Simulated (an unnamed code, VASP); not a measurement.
**VSbS4 in VASP and in the unnamed code**

File INCAR:

```
  PREC = Accurate
  ENCUT = 520
  EDIFF = 1E-6
  ISMEAR = 0
  SIGMA = 0.1
  LREAL = F
  LASPH = T
  NELM = 150
  ALGO = Normal
  ISIF = 2
  LWAVE = F
  LCHARG = T
  ISPIN = 2
  MAGMOM = 2 0 0 0 0 0
  LORBIT = 11
  LMAXMIX = 4
  GGA = PE
  LELF = T
  LVHAR = T
  NBANDS = 34
```

KPOINTS

```
regular mesh
0
Gamma
  4 4 4
```

The input POSCAR:

```
VSbS4
1.0
    0.0000000000      3.9614882600      3.9614882600
    3.9614882600      0.0000000000      3.9614882600
    3.9614882600      3.9614882600      0.0000000000
V Sb S
1 1 4
Direct
    0.7500000000      0.7500000000      0.7500000000
    0.0000000000      0.0000000000      0.0000000000
    0.3748045600      0.3748045600      0.8755863300
    0.8755863300      0.3748045600      0.3748045600
    0.3748045600      0.3748045600      0.3748045600
    0.3748045600      0.8755863300      0.3748045600
```

Input for the unnamed code:

```yaml
crystal:
  lattice:
    - [0.0, 3.96148826, 3.96148826]
    - [3.96148826, 0.0, 3.96148826]
    - [3.96148826, 3.96148826, 0.0]
  atoms:
    - { symbol: V, position: [0.75, 0.75, 0.75], spin: 2.0 }
    - { symbol: Sb, position: [0.0, 0.0, 0.0] }
    - { symbol: S, position: [0.37480456, 0.37480456, 0.87558633] }
    - { symbol: S, position: [0.87558633, 0.37480456, 0.37480456] }
    - { symbol: S, position: [0.37480456, 0.37480456, 0.37480456] }
    - { symbol: S, position: [0.37480456, 0.87558633, 0.37480456] }
basis:
  ecutwfc: 420
kpoints:
  mp_grid: { grid: [4, 4, 4] }
hamiltonian:
  xc: pbe
scf:
  occupations: { method: gaussian, width: 0.1 }
  lower_state_search: "off"
output:
  forces: true
  stress: true
  eigenvalues: true
  populations: true
magnetization:
  spin_polarized: true
```

Change from the starting cell: species swapped into the ErInCu4 type (F-43m, No. 216).

Alike in both runs: task single point; functional PBE; k mesh 4 × 4 × 4; occupations gaussian, width 0.1 eV; collinear spin.

```csv
,VASP,unnamed code
version,VASP 6.6.1,unnamed code
potentials or method,"VASP PAW PBE potentials, release 64 (V_sv, Sb, S)","scalar-relativistic, plane waves, PAW"
plane-wave cutoff (eV),520,420
valence electrons in the cell,42,52
```

|  | VASP | unnamed code | unnamed code less VASP |
| --- | --- | --- | --- |
| gap on the k mesh at the Fermi level (eV) | none | none | - |
| pressure (GPa) | -8.7 | -6.0 | +2.69 |
| rms of the force components (eV/Å) | 0.067 | 0.078 | +0.0111 |
| net moment per atom (μB) | 0.00 | 0.45 | +0.451 |
| size of the moment on the site where the two differ most (μB) | 0.00 | 2.93 | +2.930 |

The net moments are unlike, so the other rows may belong to different states. Site moments also hang on the region over which each program counts them. Atom by atom the forces differ by 0.011 eV/Å (rms over components). A gap of «none» marks a metal or a gap that the smearing closes. VASP's potentials hold 42 valence electrons a cell and the unnamed code's 52, so a difference there can come from the potentials and not from the codes.

Spin-orbit coupling is off throughout.

How long it took:

- unnamed code: 8.4 s of wall time on 1 thread of an Intel Xeon Platinum 8488C (Sapphire Rapids), started by `dft run input.yaml --threads 1 --pin off --max-ram 2560MiB --backend cpu --events-out ev --progress --plain --runs-dir out`.

Each time is that of a single run on a host shared with other jobs, which can slow it. A time includes anything else that the run computed. The unnamed code was a development build.
